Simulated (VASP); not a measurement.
# Au (Fm-3m) in VASP: notebook

Runs on Au. Level: PBEsol. Tasks: relaxation of volume and atoms at fixed shape, single point.

Program: VASP 6.6.1. These are calculated values, not measurements. Logs are shortened: lines on timing, memory, paths and dates and some standing lists are left out, and cuts for length are marked.

### 1 The cell of the first run

The structure is cubic, space group Fm-3m (No. 225). The conventional cell has a = 4.070 Å, b = 4.070 Å, c = 4.070 Å, α = 90.00°, β = 90.00°, γ = 90.00°. Within 3.8 Å of Au (site symmetry m-3m) lie 12 Au at 2.88 Å.

### 2 Relaxation of volume and atoms at fixed shape, PBEsol

INCAR reads:

```
SYSTEM = Au
ALGO = Normal
EDIFF = 1E-7
EDIFFG = -0.03
ENCUT = 500
GGA = PS
GGA_COMPAT = .FALSE.
IBRION = 2
ISIF = 8
ISMEAR = 1
LASPH = .TRUE.
LCHARG = .FALSE.
LREAL = .FALSE.
LWAVE = .FALSE.
NELM = 120
NELMIN = 4
NSW = 80
PREC = Accurate
SIGMA = 0.1
```

KPOINTS reads:

```
k-points
0
G
  7 7 7
  0 0 0
```

POSCAR reads:

```
Au
1.0
    0.0000000000      2.0350000000      2.0350000000
    2.0350000000      0.0000000000      2.0350000000
    2.0350000000      2.0350000000      0.0000000000
Au
1
Direct
    0.0000000000      0.0000000000      0.0000000000
```

Potentials or basis: VASP PAW PBE potentials, release 64 (Au).

Launch:

```sh
$ cat potpaw_PBE.64/Au/POTCAR > POTCAR
$ mpirun -np 1 vasp_std > vasp.out
```

OUTCAR:

```text
SYSTEM = Au
   EDIFF = 1E-7
   EDIFFG = -0.03
   ENCUT = 500
   GGA = PS
   IBRION = 2
   ISIF = 8
   ISMEAR = 1
   LASPH = .TRUE.
   LREAL = .FALSE.
   NELM = 120
   NELMIN = 4
   NSW = 80
   PREC = Accurate

 ion  position               nearest neighbor table
   1  0.000  0.000  0.000-

  LATTYP: Found a face centered cubic cell.
 ALAT       =     4.0700000000

  Lattice vectors:

 A1 = (   0.0000000000,   2.0350000000,   2.0350000000)
 A2 = (   2.0350000000,   0.0000000000,   2.0350000000)
 A3 = (   2.0350000000,   2.0350000000,   0.0000000000)

Analysis of symmetry for initial positions (statically):
=====================================================================
 Subroutine PRICEL returns:
 Original cell was already a primitive cell.

 Routine SETGRP: Setting up the symmetry group for a
 face centered cubic supercell.

 Subroutine GETGRP returns: Found 48 space group operations
 (whereof 48 operations were pure point group operations)
 out of a pool of 48 trial point group operations.

The static configuration has the point symmetry O_h .

Analysis of symmetry for dynamics (positions and initial velocities):
=====================================================================
 Subroutine PRICEL returns:
 Original cell was already a primitive cell.

 Routine SETGRP: Setting up the symmetry group for a
 face centered cubic supercell.

 Subroutine GETGRP returns: Found 48 space group operations
 (whereof 48 operations were pure point group operations)
 out of a pool of 48 trial point group operations.

The dynamic configuration has the point symmetry O_h .

 Subroutine INISYM returns: Found 48 space group operations
 (whereof 48 operations are pure point group operations),
 and found     1 'primitive' translations

----------------------------------------------------------------------------------------

                                     Primitive cell

  volume of cell :      16.8548

  direct lattice vectors                    reciprocal lattice vectors
     0.000000000  2.035000000  2.035000000    -0.245700246  0.245700246  0.245700246
     2.035000000  0.000000000  2.035000000     0.245700246 -0.245700246  0.245700246
     2.035000000  2.035000000  0.000000000     0.245700246  0.245700246 -0.245700246

  length of vectors
     2.877924599  2.877924599  2.877924599     0.425565309  0.425565309  0.425565309

  position of ions in fractional coordinates (direct lattice)
     0.000000000  0.000000000  0.000000000

  ion indices of the primitive-cell ions
   primitive index   ion index
                 1           1

----------------------------------------------------------------------------------------

 KPOINTS: k-points

Automatic generation of k-mesh.
 Grid dimensions read from file:
 generate k-points for:    7    7    7

 Generating k-lattice:

  Cartesian coordinates                     Fractional coordinates (reciprocal lattice)
    -0.035100035  0.035100035  0.035100035     0.142857143  0.000000000  0.000000000
     0.035100035 -0.035100035  0.035100035     0.000000000  0.142857143  0.000000000
     0.035100035  0.035100035 -0.035100035     0.000000000  0.000000000  0.142857143

  Length of vectors
     0.060795044  0.060795044  0.060795044

  Shift w.r.t. Gamma in fractional coordinates (k-lattice)
     0.000000000  0.000000000  0.000000000

 Subroutine IBZKPT returns following result:
 ===========================================

 Found     20 irreducible k-points:

 Following reciprocal coordinates:
            Coordinates               Weight
  0.000000  0.000000  0.000000      1.000000
  0.142857  0.000000  0.000000      8.000000
  0.285714  0.000000  0.000000      8.000000
  0.428571  0.000000  0.000000      8.000000
  0.142857  0.142857  0.000000      6.000000
  0.285714  0.142857  0.000000     24.000000
[... 12 lines left out ...]
 -0.428571  0.428571  0.142857     24.000000
 -0.285714  0.428571  0.142857     24.000000
   k-points           NKPTS =     20   k-points in BZ     NKDIM =     20   number of bands    NBANDS=      9
   number of dos      NEDOS =    301   number of ions     NIONS =      1
   total plane-waves  NPLWV =  13824
   dimension x,y,z NGX =    24 NGY =   24 NGZ =   24
   dimension x,y,z NGXF=    48 NGYF=   48 NGZF=   48
   ions per type =               1
   NGX,Y,Z   is equivalent  to a cutoff of  13.86, 13.86, 13.86 a.u.
   NGXF,Y,Z  is equivalent  to a cutoff of  27.73, 27.73, 27.73 a.u.
 SYSTEM =  Au
   PREC   = accura    normal or accurate (medium, high low for compatibility)
   ISTART =      0    job   : 0-new  1-cont  2-samecut
   ICHARG =      2    charge: 1-file 2-atom 10-const
   ISPIN  =      1    spin polarized calculation?
   LNONCOLLINEAR =      F non collinear calculations
   LSORBIT =      F    spin-orbit coupling
   LASPH  =      T    aspherical Exc in radial PAW
   ENCUT  =  500.0 eV  36.75 Ry    6.06 a.u.   5.25  5.25  5.25*2*pi/ulx,y,z
   NELM   =    120;   NELMIN=  4; NELMDL= -5     # of ELM steps
   EDIFF  = 0.1E-06   stopping-criterion for ELM
   LREAL  =      F    real-space projection
   EDIFFG = -.3E-01   stopping-criterion for IOM
   NSW    =     80    number of steps for IOM
   IBRION =      2    ionic relax: 0-MD 1-quasi-New 2-CG
   NFREE  =      1    steps in history (QN), initial steepest desc. (CG)
   ISIF   =      8    stress and relaxation
   ISYM   =      2    0-nonsym 1-usesym 2-fastsym
   POTIM  = 0.5000    time-step for ionic-motion
   TEBEG  =    0.0;   TEEND  =   0.0 temperature during run
   PSTRESS=    0.0 pullay stress
   NELECT =      11.0000    total number of electrons
   NUPDOWN=      -1.0000    fix difference up-down
   EMIN   =  10.00;   EMAX   =-10.00  energy-range for DOS
   EFERMI =   0.00;   METHOD = LEGACY
   ISMEAR =     1;   SIGMA  =   0.10  broadening in eV -4-tet -1-fermi 0-gaus
   EFERMI_NEDOS =   21; number of points for ismear=-14 and -15
   IALGO  =     38    algorithm
   IMIX   =      4    mixing-type and parameters
     AMIX     =   0.40;   BMIX     =  1.00
     AMIX_MAG =   1.60;   BMIX_MAG =  1.00
  volume/ion in A,a.u.               =      16.85       113.74
  Fermi-wavevector in a.u.,A,eV,Ry     =   1.420032  2.683470 27.436005  2.016489
  Thomas-Fermi vector in A             =   2.540990
   LORBIT       =      0    0 simple, 1 ext, 2 COOP (PROOUT), +10 PAW based schemes
   GGA     = PS    functional components
   LHFCALC =     F    Hartree Fock is set to
   AEXX    =    0.0000 exact exchange contribution
   IVDW    =     0    specifies the selected vdW correction
   LEPSILON=     F    determine dielectric tensor
   LRPA    =     F    only Hartree local field effects (RPA)
 conjugate gradient relaxation of ions
 non-spin polarized calculation
 Methfessel and Paxton  Order N= 1 SIGMA  =   0.10
  energy-cutoff  :      500.00
  volume of cell :       16.85
 maximum number of plane-waves:       444
 NGX is ok and might be reduce to    24

--------------------------------------- Ionic step        1  -------------------------------------------

 number of electron      10.9999999 magnetization

 Free energy of the ion-electron system (eV)
  ---------------------------------------------------
  ext. energy  EPLUGINS =         0.00000000
  ---------------------------------------------------
  free energy    TOTEN  =        -3.97569972 eV

  energy without entropy =       -3.97522321  energy(sigma->0) =       -3.97554088

------------------------ aborting loop because EDIFF is reached ----------------------------------------

  FORCE on cell =-STRESS in cart. coord.  units (eV):
  Direction    XX          YY          ZZ          XY          YZ          ZX
  --------------------------------------------------------------------------------------
  -------------------------------------------------------------------------------------
  Total        0.1270274      0.1270274      0.1270274     -0.0000000      0.0000000      0.0000000
  in kB       12.0749329     12.0749329     12.0749329     -0.0000000      0.0000000      0.0000000
  external PRESSURE =      12.0749329 kB  Pullay stress =       0.0000000 kB

 VOLUME and BASIS-vectors are now :
 -----------------------------------------------------------------------------
  energy-cutoff  :      500.00
  volume of cell :       16.85
      direct lattice vectors                 reciprocal lattice vectors
     0.000000000  2.035000000  2.035000000    -0.245700246  0.245700246  0.245700246
     2.035000000  0.000000000  2.035000000     0.245700246 -0.245700246  0.245700246
     2.035000000  2.035000000  0.000000000     0.245700246  0.245700246 -0.245700246
[... 36 lines left out ...]
 POSITION                                       TOTAL-FORCE (eV/Angst)
 -----------------------------------------------------------------------------------
      2.04747      2.04747      0.00000         0.000000     -0.000000     -0.000000
 -----------------------------------------------------------------------------------
    total drift:                                0.000000      0.000000     -0.000000

  FREE ENERGIE OF THE ION-ELECTRON SYSTEM (eV)
  ---------------------------------------------------
  free  energy   TOTEN  =        -3.9748631451 eV

  energy  without entropy=       -3.9743842927  energy(sigma->0) =       -3.97470353

--------------------------------------- Ionic step        3  -------------------------------------------

 number of electron      11.0000000 magnetization

 Free energy of the ion-electron system (eV)
  ---------------------------------------------------
  ext. energy  EPLUGINS =         0.00000000
  ---------------------------------------------------
  free energy    TOTEN  =        -3.97612010 eV

  energy without entropy =       -3.97564211  energy(sigma->0) =       -3.97596077

 E-fermi :   8.9077     XC(G=0): -12.9082

 val. band max:        8.5829590149   @ k =   0.4286   0.2857   0.0000
 cond. band min:       8.9175965366   @ k =   0.4286   0.4286   0.0000
 fundamental gap:      0.3346375217
 Fermi energy:         8.9076853396

 k-point     1 :       0.0000    0.0000    0.0000
  band No.  band energies     occupation
      1      -0.6155      2.00000
      2       4.6593      2.00000
      3       4.6593      2.00000
      4       4.6593      2.00000
      5       6.2006      2.00000
      6       6.2006      2.00000
      7      23.8462      0.00000
      8      27.8630      0.00000
      9      27.8630      0.00000

 k-point     2 :       0.1429    0.0000    0.0000
  band No.  band energies     occupation
      1       0.0735      2.00000
      2       4.4697      2.00000
      3       4.8627      2.00000
      4       4.8627      2.00000
      5       6.1372      2.00000
      6       6.1372      2.00000
      7      24.1738      0.00000
      8      24.9859      0.00000
      9      28.6530      0.00000
[... 236 lines left out ...]
 POSITION                                       TOTAL-FORCE (eV/Angst)
 -----------------------------------------------------------------------------------
      0.00000      0.00000      0.00000         0.000000      0.000000      0.000000
 -----------------------------------------------------------------------------------
    total drift:                               -0.000000      0.000000     -0.000000

  FREE ENERGIE OF THE ION-ELECTRON SYSTEM (eV)
  ---------------------------------------------------
  free  energy   TOTEN  =        -3.9761201020 eV

  energy  without entropy=       -3.9756421094  energy(sigma->0) =       -3.97596077

 reached required accuracy - stopping structural energy minimisation
```

Wall time 10 s (1 thread of Intel Xeon 8481C, shared host); peak memory 0.14 GiB.

What came out:

- Free energy: -3.9761 eV
- Relaxed volume: 16.97 Å³/atom
- Relaxed cell: a = 2.884 Å, b = 2.884 Å, c = 2.884 Å, α = 60.00°, β = 60.00°, γ = 60.00°
- Space group after relaxing (to 0.1 Å): Fm-3m (No. 225)
- Energy gained by relaxing: 0.4 meV/atom
- Ionic steps: 3
- Pressure after relaxing: 0.0 GPa
- Band gap on the k mesh: zero (an odd number of electrons rules out a gap without spin polarisation)

The path:
| step | energy change (eV) | largest force (eV/Å) | pressure (GPa) | volume (Å³) |
| --- | --- | --- | --- | --- |
| 1 | 0.0000 | 0.0000 | 1.21 | 16.85 |
| 2 | 0.0008 | 0.0000 | -2.00 | 17.17 |
| 3 | -0.0004 | 0.0000 | 0.00 | 16.97 |

Final structure:
```
CELL_PARAMETERS angstrom
0.00000 2.03954 2.03954
2.03954 0.00000 2.03954
2.03954 2.03954 0.00000
ATOMIC_POSITIONS crystal
Au 0.00000 0.00000 0.00000
```

Caveat: the k points lie up to 0.38 Å⁻¹ apart in the final cell, too coarse for converged energies and pressures of a metal; the PAW data sets were made with another functional, which shifts forces and pressure a little; spin-orbit coupling is left out, which moves the levels of the heavy elements.

### 3 Single point, PBEsol

This run uses another cell than the first one, of 16.96 Å³/atom.

INCAR reads:

```
  ALGO = Normal
  EDIFF = 1E-6
  ENCUT = 500
  GGA = PS
  GGA_COMPAT = F
  ISIF = 2
  ISMEAR = 1
  LASPH = T
  LCHARG = F
  LREAL = F
  LWAVE = F
  NBANDS = 12
  NELM = 120
  PREC = Accurate
  SIGMA = 0.1
```

KPOINTS reads:

```
k-points
0
Gamma
  7 7 7
```

POSCAR reads:

```
Au
1.0
    0.0000000000      2.0392078974      2.0392078974
    2.0392078974      0.0000000000      2.0392078974
    2.0392078974      2.0392078974      0.0000000000
Au
1
Direct
    0.0000000000      0.0000000000      0.0000000000
```

Potentials or basis: VASP PAW PBE potentials, release 64 (Au).

Launch:

```sh
$ cat potpaw_PBE.64/Au/POTCAR > POTCAR
$ mpirun -np 1 vasp_std > vasp.out
```

It took 6.1 s on 1 thread of Intel Xeon (Emerald Rapids), shared host; peak memory 0.14 GiB.

Results (log left out):

| Item | Value |
| --- | --- |
| Free energy | -3.9762 eV |
| Pressure | 0.1 GPa |
| Band gap on the k mesh | zero (an odd number of electrons rules out a gap without spin polarisation) |

Levels at points of the mesh, in eV from the Fermi level:
```tsv
k point	band 4	band 5	band 6	band 7	band 8	band 9
(0.00, 0.00, 0.00)	-4.25	-2.71	-2.71	14.94	18.96	18.96
```

Caveat: the k points lie up to 0.38 Å⁻¹ apart, too coarse for converged energies and pressures of a metal; the PAW data sets were made with another functional, which shifts forces and pressure a little; spin-orbit coupling is left out, which moves the levels of the heavy elements.

The gap in the log of VASP goes by the Fermi energy; the results here count the filled bands.